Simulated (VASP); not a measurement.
# CoO (F-43m) in VASP: notebook

CoO is run at these levels: PBE; tasks: single point.

Everything below comes from runs of VASP 6.6.1. Logs are shortened: lines on timing, memory, paths and dates and some standing lists are left out, and cuts for length are marked.

## Step 1: The cell of the first run

It takes space group F-43m (No. 216, cubic). Conventional cell: a = 4.656 Å, b = 4.656 Å, c = 4.656 Å, α = 90.00°, β = 90.00°, γ = 90.00°. Co (site symmetry -43m) has 4 O at 2.02 Å within 2.7 Å. Within 2.7 Å of O (site symmetry -43m) lie 4 Co at 2.02 Å.

## Step 2: Single point, PBE, collinear spin, ferromagnetic start

Contents of INCAR:

```
PREC     = Accurate       # precision mode
ENCUT    = 520            # plane-wave cutoff, eV
EDIFF    = 1E-7           # SCF threshold, eV
ISMEAR   = -1             # smearing method
SIGMA    = 0.05           # smearing width, eV
LREAL    = False          # projectors in reciprocal space
LASPH    = True           # aspherical terms in the spheres
NELM     = 150            # most SCF steps
ALGO     = Normal         # electronic algorithm
ISIF     = 2              # what is computed and relaxed
LWAVE    = False          # write WAVECAR
LCHARG   = False          # write CHGCAR
ISPIN    = 2              # spin polarisation
MAGMOM   = 2 0            # initial moments
LORBIT   = 11             # projections on sites
LMAXMIX  = 4              # l up to which the mixer works
GGA      = PE             # functional
NBANDS   = 18             # bands
```

Contents of KPOINTS:

```
Automatic mesh
0
Gamma
  10 10 10
```

Contents of POSCAR:

```
CoO
1.0
    0.0000000000      2.3279122262      2.3279122262
    2.3279122262      0.0000000000      2.3279122262
    2.3279122262      2.3279122262      0.0000000000
Co O
1 1
Direct
    0.0000000000      0.0000000000      0.0000000000
    0.2500000000      0.2500000000      0.2500000000
```

Potentials or basis: VASP PAW PBE potentials, release 64 (Co, O).

The run is started by

```sh
$ cat potpaw_PBE.64/Co/POTCAR potpaw_PBE.64/O/POTCAR > POTCAR
$ mpirun -np 1 vasp_std > vasp.out
```

OUTCAR:

```text
PREC = Accurate
   ENCUT = 520
   EDIFF = 1E-7
   ISMEAR = -1
   LREAL = False
   LASPH = True
   NELM = 150
   ISIF = 2
   ISPIN = 2
   LORBIT = 11
   GGA = PE

 ion  position               nearest neighbor table
   1  0.000  0.000  0.000-   2 2.02   2 2.02   2 2.02   2 2.02
   2  0.250  0.250  0.250-   1 2.02   1 2.02   1 2.02   1 2.02

  LATTYP: Found a face centered cubic cell.
 ALAT       =     4.6558244524

  Lattice vectors:

 A1 = (   0.0000000000,   2.3279122262,   2.3279122262)
 A2 = (   2.3279122262,   0.0000000000,   2.3279122262)
 A3 = (   2.3279122262,   2.3279122262,   0.0000000000)

Analysis of symmetry for initial positions (statically):
=====================================================================
 Subroutine PRICEL returns:
 Original cell was already a primitive cell.

 Routine SETGRP: Setting up the symmetry group for a
 face centered cubic supercell.

 Subroutine GETGRP returns: Found 24 space group operations
 (whereof 24 operations were pure point group operations)
 out of a pool of 48 trial point group operations.

The static configuration has the point symmetry T_d .

Analysis of symmetry for dynamics (positions and initial velocities):
=====================================================================
 Subroutine PRICEL returns:
 Original cell was already a primitive cell.

 Routine SETGRP: Setting up the symmetry group for a
 face centered cubic supercell.

 Subroutine GETGRP returns: Found 24 space group operations
 (whereof 24 operations were pure point group operations)
 out of a pool of 48 trial point group operations.

The dynamic configuration has the point symmetry T_d .

Analysis of structural, dynamic, and magnetic symmetry:
=====================================================================
 Subroutine PRICEL returns:
 Original cell was already a primitive cell.

 Routine SETGRP: Setting up the symmetry group for a
 face centered cubic supercell.

 Subroutine GETGRP returns: Found 24 space group operations
 (whereof 24 operations were pure point group operations)
 out of a pool of 48 trial point group operations.

The overall configuration has the point symmetry T_d .

 Subroutine INISYM returns: Found 24 space group operations
 (whereof 24 operations are pure point group operations),
 and found     1 'primitive' translations

----------------------------------------------------------------------------------------

[... 107 lines left out ...]
   ISMEAR =    -1;   SIGMA  =   0.05  broadening in eV -4-tet -1-fermi 0-gaus
   EFERMI_NEDOS =   21; number of points for ismear=-14 and -15
   IALGO  =     38    algorithm
   IMIX   =      4    mixing-type and parameters
     AMIX     =   0.40;   BMIX     =  1.00
     AMIX_MAG =   1.60;   BMIX_MAG =  1.00
  volume/ion in A,a.u.               =      12.62        85.13
  Fermi-wavevector in a.u.,A,eV,Ry     =   1.376561  2.601322 25.781937  1.894919
  Thomas-Fermi vector in A             =   2.501794
   LORBIT       =     11    0 simple, 1 ext, 2 COOP (PROOUT), +10 PAW based schemes
   GGA     = PE    functional components
   LHFCALC =     F    Hartree Fock is set to
   AEXX    =    0.0000 exact exchange contribution
   IVDW    =     0    specifies the selected vdW correction
   LEPSILON=     F    determine dielectric tensor
   LRPA    =     F    only Hartree local field effects (RPA)
 spin polarized calculation
  energy-cutoff  :      520.00
  volume of cell :       25.23
 maximum number of plane-waves:       700
   NGX = 13   NGY = 13   NGZ = 13

 number of electron      14.9999988 magnetization       2.9569922

 Free energy of the ion-electron system (eV)
  ---------------------------------------------------
  ext. energy  EPLUGINS =         0.00000000
  ---------------------------------------------------
  free energy    TOTEN  =       -13.28970569 eV

  energy without entropy =      -13.27718664  energy(sigma->0) =      -13.28344616

 E-fermi :   4.8648     XC(G=0): -10.6737

 val. band max:        4.8585635529   @ k =  -0.1000   0.1000   0.0000
 cond. band min:       4.8719798685   @ k =   0.1000   0.0000   0.0000
 fundamental gap:      0.0134163156
 Fermi energy:         4.8648280800

 spin component 1

 k-point     1 :       0.0000    0.0000    0.0000
  band No.  band energies     occupation
      1     -14.3631      1.00000
      2      -0.6876      1.00000
      3      -0.6876      1.00000
      4      -0.6876      1.00000
      5       2.7014      1.00000
      6       2.7014      1.00000
[... 493 lines left out ...]
     17      30.2394      0.00000
     18      31.9663      0.00000

 [... further k-points ...]

 spin component 2

 k-point     1 :       0.0000    0.0000    0.0000
  band No.  band energies     occupation
      1     -13.7957      1.00000
      2       0.6397      1.00000
      3       0.6397      1.00000
      4       0.6398      1.00000
      5       4.4580      0.99971
      6       4.4582      0.99971
[... 493 lines left out ...]
     17      30.7422      0.00000
     18      32.4760      0.00000

 [... further k-points ...]
[... 5 lines left out ...]
  --------------------------------------------------------------------------------------
  -------------------------------------------------------------------------------------
  Total       -1.6918843     -1.6918843     -1.6918843     -0.0000000      0.0000000     -0.0000000
  in kB     -107.4363959   -107.4363959   -107.4363959     -0.0000000      0.0000000     -0.0000000
  external PRESSURE =    -107.4363959 kB  Pullay stress =       0.0000000 kB

 VOLUME and BASIS-vectors are now :
 -----------------------------------------------------------------------------
  energy-cutoff  :      520.00
  volume of cell :       25.23
      direct lattice vectors                 reciprocal lattice vectors
     0.000000000  2.327912226  2.327912226    -0.214784730  0.214784730  0.214784730
     2.327912226  0.000000000  2.327912226     0.214784730 -0.214784730  0.214784730
     2.327912226  2.327912226  0.000000000     0.214784730  0.214784730 -0.214784730

 POSITION                                       TOTAL-FORCE (eV/Angst)
 -----------------------------------------------------------------------------------
      0.00000      0.00000      0.00000         0.000000      0.000000      0.000000
      1.16396      1.16396      1.16396        -0.000000     -0.000000     -0.000000
 -----------------------------------------------------------------------------------
    total drift:                                0.000001      0.000001      0.000001

  FREE ENERGIE OF THE ION-ELECTRON SYSTEM (eV)
  ---------------------------------------------------
  free  energy   TOTEN  =       -13.2897056863 eV

  energy  without entropy=      -13.2771866406  energy(sigma->0) =      -13.28344616

 total charge

# of ion       s       p       d       tot
------------------------------------------
    1        0.315   0.373   7.136   7.824
    2        1.551   3.401   0.000   4.952
--------------------------------------------------
tot          1.866   3.774   7.136  12.775

 magnetization (x)

# of ion       s       p       d       tot
------------------------------------------
    1        0.019   0.044   2.468   2.532
    2        0.020   0.302   0.000   0.322
--------------------------------------------------
tot          0.040   0.346   2.468   2.854
```

OSZICAR:

```text
N       E                     dE             d eps       ncg     rms          rms(c)
DAV:   1     0.825753201213E+02    0.82575E+02   -0.64790E+03  3432   0.893E+02
DAV:   2    -0.101769827047E+02   -0.92752E+02   -0.79132E+02  3552   0.216E+02
DAV:   3    -0.160314561504E+02   -0.58545E+01   -0.56777E+01  3992   0.592E+01
DAV:   4    -0.161014420226E+02   -0.69986E-01   -0.69935E-01  4050   0.615E+00
DAV:   5    -0.161034334901E+02   -0.19915E-02   -0.19912E-02  4114   0.107E+00    0.175E+01
DAV:   6    -0.160314756503E+02    0.71958E-01   -0.30846E+01  4014   0.717E+01    0.267E+01
DAV:   7    -0.133572746676E+02    0.26742E+01   -0.18389E+01  4074   0.609E+01    0.782E+00
DAV:   8    -0.133283681235E+02    0.28907E-01   -0.72078E-01  3878   0.864E+00    0.393E+00
DAV:   9    -0.132956437711E+02    0.32724E-01   -0.42052E-01  4692   0.855E+00    0.193E+00
DAV:  10    -0.132864325166E+02    0.92113E-02   -0.12981E-01  4574   0.496E+00    0.588E-01
DAV:  11    -0.132896195366E+02   -0.31870E-02   -0.14627E-02  4134   0.109E+00    0.316E-01
DAV:  12    -0.132895289589E+02    0.90578E-04   -0.63252E-04  4424   0.282E-01    0.132E-01
DAV:  13    -0.132896889823E+02   -0.16002E-03   -0.26947E-04  4032   0.149E-01    0.121E-01
DAV:  14    -0.132896966533E+02   -0.76710E-05   -0.93784E-05  4376   0.112E-01    0.405E-02
DAV:  15    -0.132897052307E+02   -0.85774E-05   -0.75583E-05  4058   0.111E-01    0.105E-02
DAV:  16    -0.132897056531E+02   -0.42247E-06   -0.80510E-06  3904   0.214E-02    0.429E-03
DAV:  17    -0.132897056863E+02   -0.33131E-07   -0.94710E-07  4148   0.148E-02
   1 F= -.13289706E+02 E0= -.13283446E+02  d E =-.125190E-01  mag=     2.9573
```

stdout:

```text
POSCAR found type information on POSCAR CoO
 POSCAR found :  2 types and       2 ions
 scaLAPACK will be used
 LDA part: xc-table for (Slater+PW92), standard interpolation
 POSCAR, INCAR and KPOINTS ok, starting setup
 FFT: planning ... GRIDC
 FFT: planning ... GRID_SOFT
 FFT: planning ... GRID
 WAVECAR not read
 entering main loop
```

Run time: 17 s. Hardware: 1 thread of Intel Xeon 6975P-C (Granite Rapids), shared host; peak memory 0.16 GiB.

What came out:

- Free energy: -13.2897 eV
- Pressure: -10.7 GPa
- Net moment: 2.96 μB per cell
- Site moments: Co +2.53; O +0.32 μB
- Valence electrons inside the program's atomic spheres: Co 7.82; O 4.95

Caveat: a cell with one magnetic atom can't hold antiferromagnetic order, which such compounds often take; semilocal functionals often make such compounds metallic where correlation or magnetic order opens a gap, which also shifts bond lengths. With open d or f shells a metallic result of PBE can be an artefact of self-interaction; +U or a hybrid may open a gap.

## Step 3: Single point, PBE, collinear spin, ferromagnetic start

This run uses another cell than the first one, of 12.87 Å³/atom, 1.020 times its volume.

Contents of INCAR:

```
ALGO = Normal
EDIFF = 1E-7
ENCUT = 520
GGA = PE
ISIF = 2
ISMEAR = -1
ISPIN = 2
LASPH = True
LCHARG = True
LELF = True
LMAXMIX = 4
LORBIT = 11
LREAL = False
LVHAR = True
LWAVE = False
MAGMOM = 2 0
NBANDS = 18
NELM = 150
PREC = Accurate
SIGMA = 0.05
```

Contents of KPOINTS:

```
k-points
0
Gamma
  10 10 10
```

Contents of POSCAR:

```
CoO
1.0
    0.0000000000      2.3436418400      2.3436418400
    2.3436418400      0.0000000000      2.3436418400
    2.3436418400      2.3436418400      0.0000000000
Co O
1 1
Direct
    0.0000000000      0.0000000000      0.0000000000
    0.2500000000      0.2500000000      0.2500000000
```

Potentials or basis: VASP PAW PBE potentials, release 64 (Co, O).

The run is started by

```sh
$ cat potpaw_PBE.64/Co/POTCAR potpaw_PBE.64/O/POTCAR > POTCAR
$ mpirun -np 1 vasp_std > vasp.out
```

It took 37 s on 1 thread of Intel Xeon 6975P-C (Granite Rapids), shared host; peak memory 0.19 GiB.

Results (log left out):

| Quantity | Value |
| --- | --- |
| Free energy | -13.2532 eV |
| Pressure | -12.4 GPa |
| Band gap on the k mesh | zero (filled and empty bands overlap) |
| Net moment | 2.98 μB per cell |
| Site moments | Co +2.55; O +0.32 μB |
| Valence electrons inside the program's atomic spheres | Co 7.79; O 4.94 |

Levels at points of the mesh, in eV from the Fermi level:
Spin up:
| k point | band 5 | band 6 | band 7 | band 8 | band 9 | band 10 | band 11 | band 12 | band 13 | band 14 |
| --- | --- | --- | --- | --- | --- | --- | --- | --- | --- | --- |
| (0.00, 0.00, 0.00) | -2.15 | -2.15 | 0.01 | 0.01 | 0.01 | 0.03 | 13.35 | 13.35 | 13.35 | 19.13 |
| (0.50, 0.00, 0.00) | -2.57 | -2.14 | -2.14 | -0.68 | -0.68 | 5.23 | 6.58 | 12.86 | 12.86 | 16.39 |
| (0.50, 0.50, 0.00) | -3.04 | -1.90 | -1.84 | -1.84 | -1.54 | 4.92 | 8.89 | 10.65 | 13.26 | 13.26 |
Spin down:
```csv
k point,band 2,band 3,band 4,band 5,band 6,band 7,band 8,band 9,band 10,band 11
"(0.00, 0.00, 0.00)",-4.10,-4.10,-4.10,-0.40,-0.40,0.60,2.48,2.48,2.48,13.85
"(0.50, 0.00, 0.00)",-5.55,-3.94,-3.94,-0.19,-0.19,0.45,1.72,1.72,5.77,7.39
"(0.50, 0.50, 0.00)",-5.59,-3.74,-3.74,-0.34,-0.10,0.06,1.07,1.07,5.90,9.80
```

Caveat: a cell with one magnetic atom can't hold antiferromagnetic order, which such compounds often take; semilocal functionals often make such compounds metallic where correlation or magnetic order opens a gap, which also shifts bond lengths. With open d or f shells a metallic result of PBE can be an artefact of self-interaction; +U or a hybrid may open a gap.

## Step 4: Single point, PBE, collinear spin, ferromagnetic start

This run uses another cell than the first one, of 13.13 Å³/atom, 1.041 times its volume.

Contents of INCAR:

```
ALGO     = Normal         # electronic algorithm
EDIFF    = 1E-7           # SCF threshold, eV
ENCUT    = 520            # plane-wave cutoff, eV
GGA      = PE             # functional
ISIF     = 2              # what is computed and relaxed
ISMEAR   = -1             # smearing method
ISPIN    = 2              # spin polarisation
LASPH    = True           # aspherical terms in the spheres
LCHARG   = False          # write CHGCAR
LMAXMIX  = 4              # l up to which the mixer works
LORBIT   = 11             # projections on sites
LREAL    = False          # projectors in reciprocal space
LWAVE    = False          # write WAVECAR
MAGMOM   = 2 0            # initial moments
NBANDS   = 18             # bands
NELM     = 150            # most SCF steps
PREC     = Accurate       # precision mode
SIGMA    = 0.05           # smearing width, eV
```

KPOINTS is that of step 3.

Contents of POSCAR:

```
CoO
1.0
    0.0000000000      2.3591630992      2.3591630992
    2.3591630992      0.0000000000      2.3591630992
    2.3591630992      2.3591630992      0.0000000000
Co O
1 1
Direct
    0.0000000000      0.0000000000      0.0000000000
    0.2500000000      0.2500000000      0.2500000000
```

The run is started by

```sh
$ cat potpaw_PBE.64/Co/POTCAR potpaw_PBE.64/O/POTCAR > POTCAR
$ mpirun -np 1 vasp_std > vasp.out
```

Wall time 38 s (1 thread of Intel Xeon 6975P-C (Granite Rapids), shared host); peak memory 0.19 GiB.

The run converged. Its results:

| Quantity | Value |
| --- | --- |
| Free energy | -13.2116 eV |
| Pressure | -13.8 GPa |
| Band gap on the k mesh | zero (filled and empty bands overlap) |
| Net moment | 2.99 μB per cell |
| Site moments | Co +2.56; O +0.32 μB |
| Valence electrons inside the program's atomic spheres | Co 7.77; O 4.94 |

Levels at points of the mesh, in eV from the Fermi level:
Spin up:
```csv
k point,band 5,band 6,band 7,band 8,band 9,band 10,band 11,band 12,band 13,band 14
"(0.00, 0.00, 0.00)",-2.13,-2.13,-0.03,-0.03,-0.03,0.01,13.21,13.21,13.21,18.96
"(0.50, 0.00, 0.00)",-2.58,-2.13,-2.13,-0.70,-0.70,5.15,6.51,12.73,12.73,16.22
"(0.50, 0.50, 0.00)",-3.03,-1.89,-1.84,-1.84,-1.54,4.87,8.71,10.58,13.10,13.10
```
Spin down:
```
           k point  band 4  band 5  band 6  band 7  band 8  band 9
(0.00, 0.00, 0.00)   -3.98   -0.39   -0.39    0.58    2.44    2.44
(0.50, 0.00, 0.00)   -3.83   -0.18   -0.18    0.47    1.71    1.71
(0.50, 0.50, 0.00)   -3.64   -0.28   -0.10    0.05    1.07    1.07
```

Caveat: a cell with one magnetic atom can't hold antiferromagnetic order, which such compounds often take; semilocal functionals often make such compounds metallic where correlation or magnetic order opens a gap, which also shifts bond lengths.

(Part 1 of 2 ends here.)
